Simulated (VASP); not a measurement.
# Ti2Br2ClO2 (a cell with a defect) in VASP: single point with PBE+U

Aim: the single point of Ti2Br2ClO2 (a cell with a defect) with PBE+U.

All numbers are computed with VASP 6.6.1; they aren't measurements. Logs are shortened: lines on timing, memory, paths and dates and some standing lists are left out, and cuts for length are marked.

## (1) The cell of the first run

The cell holds a defect, 7 atoms: a = 3.940 Å, b = 3.692 Å, c = 9.178 Å, α = 88.61°, β = 91.79°, γ = 88.77°.

## (2) Single point, PBE+U, collinear spin

Contents of INCAR:

```
SYSTEM = Ti2Br2ClO2
  PREC = Accurate
  ENCUT = 520
  EDIFF = 1E-6
  ISMEAR = -1
  SIGMA = 0.1
  LREAL = .FALSE.
  LASPH = .TRUE.
  NELM = 150
  ALGO = Normal
  ISIF = 2
  LWAVE = .FALSE.
  LCHARG = .TRUE.
  ISPIN = 2
  MAGMOM = 0.77 0.78 -0.04 -0.04 -0.02 -0.03 -0.01
  LORBIT = 11
  LMAXMIX = 4
  LDAU = .TRUE.
  LDAUTYPE = 2
  LDAUL = 2 -1 -1 -1
  LDAUU = 2.06 0 0 0
  LDAUJ = 0 0 0 0
  LDAUPRINT = 1
  GGA = PE
  LELF = .TRUE.
  LVHAR = .TRUE.
  NBANDS = 42
  LUSENCCL = .FALSE.
```

Contents of KPOINTS:

```
Automatic mesh
0
Gamma
  5 5 2
  0 0.5 0.5
```

Contents of POSCAR:

```
Ti2Br2ClO2
1.0
    3.9390310000      0.0430140000     -0.0627780000
    0.0396070000      3.6914630000      0.0455960000
   -0.1413870000      0.1115260000      9.1757870000
Ti O Br Cl
2 2 2 1
Direct
    0.2358230000      0.7733770000      0.1242920000
    0.7160050000      0.2403570000      0.9024830000
    0.2213450000      0.2614760000      0.9397530000
    0.7718320000      0.7349670000      0.0649460000
    0.2842960000      0.2181600000      0.3494020000
    0.8060630000      0.7909960000      0.6745250000
    0.7604520000      0.7731000000      0.4014690000
```

Potentials or basis: VASP PAW PBE potentials, release 64 (Ti_sv, O, Br, Cl).

Started as:

```console
cat potpaw_PBE.64/Ti_sv/POTCAR potpaw_PBE.64/O/POTCAR potpaw_PBE.64/Br/POTCAR potpaw_PBE.64/Cl/POTCAR > POTCAR
mpirun -np 1 vasp_std > vasp.out
```

OUTCAR:

```text
SYSTEM = Ti2Br2ClO2
   PREC = Accurate
   ENCUT = 520
   EDIFF = 1E-6
   ISMEAR = -1
   LREAL = .FALSE.
   LASPH = .TRUE.
   NELM = 150
   ISIF = 2
   ISPIN = 2
   LORBIT = 11
   GGA = PE

 ion  position               nearest neighbor table
   1  0.236  0.773  0.124-   4 1.90   4 2.20   3 2.44   5 2.67
   2  0.716  0.240  0.902-   3 1.99   3 2.01   4 2.36   4 2.39   6 2.73
   3  0.221  0.261  0.940-   2 1.99   2 2.01   1 2.44
   4  0.772  0.735  0.065-   1 1.90   1 2.20   2 2.36   2 2.39
   5  0.284  0.218  0.349-   7 2.49   1 2.67   7 2.71
   6  0.806  0.791  0.675-   7 2.51   2 2.73
   7  0.760  0.773  0.401-   5 2.49   6 2.51   5 2.71

  LATTYP: Found a triclinic cell.
 ALAT       =     5.3412014155
 B/A-ratio  =     0.6912222089
 C/A-ratio  =     1.8909194405
 COS(alpha) =     0.0137454023
 COS(beta)  =     0.3181476119
 COS(gamma) =     0.6754035734

  Lattice vectors:

 A1 = (   3.8994240000,  -3.6484490000,  -0.1083740000)
 A2 = (  -0.0396070000,  -3.6914630000,  -0.0455960000)
 A3 = (   4.0804180000,  -0.0685120000,  -9.2385650000)

Analysis of symmetry for initial positions (statically):
=====================================================================
 Subroutine PRICEL returns:
 Original cell was already a primitive cell.

 Routine SETGRP: Setting up the symmetry group for a
 triclinic supercell.

 Subroutine GETGRP returns: Found  1 space group operations
 (whereof  1 operations were pure point group operations)
 out of a pool of  2 trial point group operations.

The static configuration has the point symmetry C_1 .

Analysis of symmetry for dynamics (positions and initial velocities):
=====================================================================
 Subroutine PRICEL returns:
 Original cell was already a primitive cell.

 Routine SETGRP: Setting up the symmetry group for a
 triclinic supercell.

 Subroutine GETGRP returns: Found  1 space group operations
 (whereof  1 operations were pure point group operations)
 out of a pool of  2 trial point group operations.

The dynamic configuration has the point symmetry C_1 .

Analysis of structural, dynamic, and magnetic symmetry:
=====================================================================
 Subroutine PRICEL returns:
 Original cell was already a primitive cell.

 Routine SETGRP: Setting up the symmetry group for a
 triclinic supercell.

 Subroutine GETGRP returns: Found  1 space group operations
 (whereof  1 operations were pure point group operations)
 out of a pool of  2 trial point group operations.

The overall configuration has the point symmetry C_1 .

 Subroutine INISYM returns: Found  1 space group operations
 (whereof  1 operations are pure point group operations),
 and found     1 'primitive' translations

----------------------------------------------------------------------------------------

                                     Primitive cell

  volume of cell :     133.3542

  direct lattice vectors                    reciprocal lattice vectors
     3.939031000  0.043014000 -0.062778000     0.253962735 -0.002773607  0.003946948
     0.039607000  3.691463000  0.045596000    -0.003012194  0.270968878 -0.003339873
    -0.141387000  0.111526000  9.175787000     0.001752505 -0.001365465  0.109026078

  length of vectors
     3.939766046  3.691957041  9.177553890     0.254008547  0.271006201  0.109048711

  position of ions in fractional coordinates (direct lattice)
     0.235823000  0.773377000  0.124292000
     0.716005000  0.240357000  0.902483000
     0.221345000  0.261476000  0.939753000
     0.771832000  0.734967000  0.064946000
     0.284296000  0.218160000  0.349402000
     0.806063000  0.790996000  0.674525000
     0.760452000  0.773100000  0.401469000

  ion indices of the primitive-cell ions
[... 121 lines left out ...]
atom =   1  type =  1  l = 2

 onsite density matrix

spin component  1

  0.1059 -0.0027  0.0954 -0.0098  0.0749
 -0.0027  0.1179 -0.0419  0.0148 -0.0248
  0.0954 -0.0419  0.6485 -0.0800  0.2733
 -0.0098  0.0148 -0.0800  0.1142 -0.0257
  0.0749 -0.0248  0.2733 -0.0257  0.3573

spin component  2

  0.0604  0.0051 -0.0076  0.0059  0.0058
  0.0051  0.0975  0.0063  0.0049  0.0042
 -0.0076  0.0063  0.0582 -0.0024 -0.0592
  0.0059  0.0049 -0.0024  0.0812  0.0219
  0.0058  0.0042 -0.0592  0.0219  0.1275

 occupancies and eigenvectors

  o =  0.0217  v = -0.0000 -0.0000 -0.0000 -0.0000 -0.0000  0.1269 -0.0958  0.8385 -0.1544  0.4977      0.0000  0.0000  0.0000  0.0000  0.0000  0.0000  0.0000 -0.0000  0.0000  0.0000
  o =  0.0593  v =  0.0000  0.0000  0.0000  0.0000  0.0000  0.9744 -0.0825 -0.1047 -0.1281 -0.1277      0.0000  0.0000  0.0000  0.0000  0.0000  0.0000  0.0000  0.0000  0.0000  0.0000
  o =  0.0765  v =  0.0000  0.0000  0.0000  0.0000  0.0000 -0.1018  0.2729 -0.2083 -0.9226  0.1433      0.0000  0.0000  0.0000  0.0000  0.0000  0.0000  0.0000  0.0000  0.0000  0.0000
  o =  0.0831  v =  0.9609 -0.1710 -0.0721  0.0326 -0.2030  0.0000  0.0000  0.0000  0.0000  0.0000      0.0000  0.0000  0.0000  0.0000  0.0000  0.0000  0.0000  0.0000  0.0000  0.0000
  o =  0.0966  v =  0.1108  0.4175 -0.1586 -0.8835  0.0871  0.0000  0.0000  0.0000  0.0000  0.0000      0.0000  0.0000  0.0000  0.0000  0.0000  0.0000  0.0000  0.0000  0.0000  0.0000
  o =  0.1002  v =  0.0000  0.0000  0.0000  0.0000  0.0000 -0.1230 -0.9532 -0.1507 -0.2296  0.0305      0.0000  0.0000  0.0000  0.0000  0.0000  0.0000  0.0000  0.0000  0.0000  0.0000
  o =  0.1195  v = -0.1399 -0.8891 -0.1441 -0.4047  0.0730  0.0000  0.0000  0.0000  0.0000  0.0000      0.0000  0.0000  0.0000  0.0000  0.0000  0.0000  0.0000  0.0000  0.0000  0.0000
  o =  0.1672  v =  0.0000  0.0000  0.0000  0.0000  0.0000  0.0941  0.0321 -0.4688  0.2363  0.8453      0.0000  0.0000  0.0000  0.0000  0.0000  0.0000  0.0000  0.0000  0.0000  0.0000
  o =  0.1994  v = -0.1377 -0.0340  0.4960 -0.2044 -0.8319 -0.0000 -0.0000 -0.0000 -0.0000 -0.0000      0.0000  0.0000 -0.0000  0.0000  0.0000  0.0000  0.0000  0.0000  0.0000  0.0000
  o =  0.8452  v = -0.1610  0.0684 -0.8384  0.1130 -0.5037  0.0000  0.0000  0.0000  0.0000  0.0000      0.0000  0.0000  0.0000  0.0000  0.0000  0.0000  0.0000  0.0000  0.0000  0.0000

atom =   2  type =  1  l = 2

 onsite density matrix

spin component  1

  0.0749 -0.0143 -0.0006  0.0040  0.0055
 -0.0143  0.1242 -0.0345 -0.0084 -0.0249
 -0.0006 -0.0345  0.6997  0.0421  0.2489
  0.0040 -0.0084  0.0421  0.0842  0.0280
  0.0055 -0.0249  0.2489  0.0280  0.3233

spin component  2

  0.0582 -0.0096 -0.0026  0.0037  0.0035
 -0.0096  0.1066  0.0081 -0.0040 -0.0022
 -0.0026  0.0081  0.0541 -0.0034 -0.0608
  0.0037 -0.0040 -0.0034  0.0649  0.0008
  0.0035 -0.0022 -0.0608  0.0008  0.1409

 occupancies and eigenvectors

  o =  0.0222  v =  0.0000  0.0000  0.0000  0.0000  0.0000 -0.0044 -0.0717  0.8871  0.0549  0.4527      0.0000  0.0000  0.0000  0.0000  0.0000  0.0000  0.0000  0.0000  0.0000  0.0000
  o =  0.0554  v =  0.0000  0.0000  0.0000  0.0000  0.0000  0.9444  0.1485  0.0374 -0.2908 -0.0054      0.0000  0.0000  0.0000  0.0000  0.0000  0.0000  0.0000  0.0000  0.0000  0.0000
  o =  0.0653  v =  0.0000  0.0000  0.0000  0.0000  0.0000 -0.2682 -0.1579  0.0250 -0.9492  0.0385      0.0000  0.0000  0.0000  0.0000  0.0000  0.0000  0.0000  0.0000  0.0000  0.0000
  o =  0.0704  v =  0.9477  0.2356  0.0289 -0.2135 -0.0022  0.0000  0.0000  0.0000  0.0000  0.0000      0.0000  0.0000  0.0000  0.0000  0.0000  0.0000  0.0000  0.0000  0.0000  0.0000
  o =  0.0801  v =  0.1734  0.1801 -0.0284  0.9655 -0.0674  0.0000  0.0000  0.0000  0.0000  0.0000      0.0000  0.0000  0.0000  0.0000  0.0000  0.0000  0.0000  0.0000  0.0000  0.0000
  o =  0.1088  v =  0.0000  0.0000  0.0000  0.0000  0.0000  0.1844 -0.9691 -0.0198  0.1035 -0.1254      0.0000  0.0000  0.0000  0.0000  0.0000 -0.0000  0.0000  0.0000 -0.0000  0.0000
  o =  0.1254  v = -0.2626  0.9479  0.0070 -0.1200  0.1346  0.0000  0.0000  0.0000  0.0000  0.0000      0.0000  0.0000  0.0000  0.0000  0.0000  0.0000  0.0000  0.0000  0.0000  0.0000
  o =  0.1730  v = -0.0000 -0.0000 -0.0000 -0.0000 -0.0000 -0.0459  0.0932  0.4590 -0.0262 -0.8820      0.0000  0.0000  0.0000  0.0000  0.0000  0.0000  0.0000  0.0000  0.0000  0.0000
  o =  0.2008  v =  0.0536 -0.0999 -0.4521  0.0574  0.8828  0.0000  0.0000  0.0000  0.0000  0.0000      0.0000  0.0000  0.0000  0.0000  0.0000  0.0000  0.0000  0.0000  0.0000  0.0000
  o =  0.8295  v = -0.0040  0.0601 -0.8910 -0.0677 -0.4449  0.0000  0.0000  0.0000  0.0000  0.0000      0.0000  0.0000  0.0000  0.0000  0.0000  0.0000  0.0000  0.0000  0.0000  0.0000

 number of electron      57.0000007 magnetization       1.9837196

 Free energy of the ion-electron system (eV)
  ---------------------------------------------------
  ext. energy  EPLUGINS =         0.00000000
  ---------------------------------------------------
  free energy    TOTEN  =       -37.23382109 eV

  energy without entropy =      -37.15845128  energy(sigma->0) =      -37.19613619

 E-fermi :   4.1923     XC(G=0):  -9.5693

 val. band max:        4.1883041309   @ k =   0.4000   0.5000   0.2500
 cond. band min:       4.1934602342   @ k =  -0.4000   0.5000   0.2500
 fundamental gap:      0.0051561033
 Fermi energy:         4.1923477073

 spin component 1

 k-point     1 :       0.0000    0.1000    0.2500
  band No.  band energies     occupation
      1     -54.6034      1.00000
      2     -54.2835      1.00000
      3     -31.0095      1.00000
      4     -30.7466      1.00000
      5     -30.7356      1.00000
      6     -30.6689      1.00000
[... 1021 lines left out ...]
     39       9.8408      0.00000
     40      10.4344      0.00000

 [... further k-points ...]

 spin component 2

 k-point     1 :       0.0000    0.1000    0.2500
  band No.  band energies     occupation
      1     -53.7055      1.00000
      2     -53.4177      1.00000
      3     -30.6517      1.00000
      4     -30.3387      1.00000
      5     -29.5811      1.00000
      6     -29.5584      1.00000
[... 1021 lines left out ...]
     39      10.1400      0.00000
     40      10.6944      0.00000

 [... further k-points ...]

 [bands above 40 left out]

------------------------ aborting loop because EDIFF is reached ----------------------------------------

  FORCE on cell =-STRESS in cart. coord.  units (eV):
  Direction    XX          YY          ZZ          XY          YZ          ZX
  --------------------------------------------------------------------------------------
  -------------------------------------------------------------------------------------
  Total        1.4926211      0.6984180      1.6692849      0.7767060      0.5616205      0.9099226
  in kB       17.9330234      8.3911093     20.0555418      9.3316966      6.7475623     10.9322206
  external PRESSURE =      15.4598915 kB  Pullay stress =       0.0000000 kB

 VOLUME and BASIS-vectors are now :
 -----------------------------------------------------------------------------
  energy-cutoff  :      520.00
  volume of cell :      133.35
      direct lattice vectors                 reciprocal lattice vectors
     3.939031000  0.043014000 -0.062778000     0.253962735 -0.002773607  0.003946948
     0.039607000  3.691463000  0.045596000    -0.003012194  0.270968878 -0.003339873
    -0.141387000  0.111526000  9.175787000     0.001752505 -0.001365465  0.109026078

 POSITION                                       TOTAL-FORCE (eV/Angst)
 -----------------------------------------------------------------------------------
      0.94197      2.87890      1.16094         0.472740     -0.377443     -0.068815
      2.70229      1.01872      8.24700         0.444667      0.309059     -0.598699
      0.74937      1.07956      8.62100         0.910815     -0.420152      1.234576
      3.06020      2.75355      0.58099        -1.255638      0.386401     -0.729813
      1.07909      0.85653      3.19814        -0.724875      1.475200     -1.494324
      3.11107      3.02983      6.17476        -0.391242     -0.018132      4.106879
      2.96930      2.93135      3.67130         0.543533     -1.354932     -2.449804
 -----------------------------------------------------------------------------------
    total drift:                                0.000379      0.000877      0.000346

  FREE ENERGIE OF THE ION-ELECTRON SYSTEM (eV)
  ---------------------------------------------------
  free  energy   TOTEN  =       -37.2338210894 eV

  energy  without entropy=      -37.1584512825  energy(sigma->0) =      -37.19613619

 total charge

# of ion       s       p       d       tot
------------------------------------------
    1        2.140   6.100   1.750   9.990
    2        2.145   6.116   1.713   9.974
    3        1.563   3.437   0.000   5.000
    4        1.562   3.446   0.000   5.008
    5        1.653   3.122   0.053   4.828
    6        1.633   3.202   0.028   4.863
    7        1.649   3.436   0.000   5.085
--------------------------------------------------
tot         12.345  28.858   3.545  44.748

 magnetization (x)

# of ion       s       p       d       tot
------------------------------------------
    1        0.007   0.004   0.915   0.926
    2        0.008   0.005   0.877   0.890
    3       -0.001  -0.025   0.000  -0.025
    4       -0.001  -0.025   0.000  -0.026
    5       -0.000  -0.014   0.002  -0.013
    6       -0.000  -0.022   0.001  -0.021
    7       -0.000  -0.003   0.000  -0.004
--------------------------------------------------
tot          0.012  -0.080   1.795   1.728
```

Wall time 5.9 min (1 × NVIDIA H100 80GB with 1 thread of AMD EPYC 7R13 (Zen 3), shared host); peak memory 1.4 GiB.

Results:

```
Free energy                                           : -37.2338 eV
Pressure                                              : 1.5 GPa
Largest force                                         : 4.126 eV/Å
Net moment                                            : 1.98 μB per cell
Site moments                                          : Ti +0.93, +0.89; O -0.03; Br -0.01, -0.02; Cl -0.00 μB
Valence electrons inside the program's atomic spheres : Ti 9.99, 9.97; O 5.00, 5.01; Br 4.83, 4.86; Cl 5.08
```

Forces in eV/Å, atoms in the order of the input:
```
Ti   0.473 -0.377 -0.069
Ti   0.445  0.309 -0.599
O    0.911 -0.420  1.235
O   -1.256  0.386 -0.730
Br  -0.725  1.475 -1.494
Br  -0.391 -0.018  4.107
Cl   0.544 -1.355 -2.450
```

Stress tensor (GPa, compression positive):
```
1.79 0.93 1.09
0.93 0.84 0.67
1.09 0.67 2.01
```

Eigenvalues of the final occupation matrices:
| site | spin | trace | eigenvalues |
| --- | --- | --- | --- |
| site 1 d | 1 | 1.34 | 0.08 0.10 0.12 0.20 0.85 |
| site 1 d | 2 | 0.42 | 0.02 0.06 0.08 0.10 0.17 |
| site 2 d | 1 | 1.31 | 0.07 0.08 0.13 0.20 0.83 |
| site 2 d | 2 | 0.42 | 0.02 0.06 0.07 0.11 0.17 |
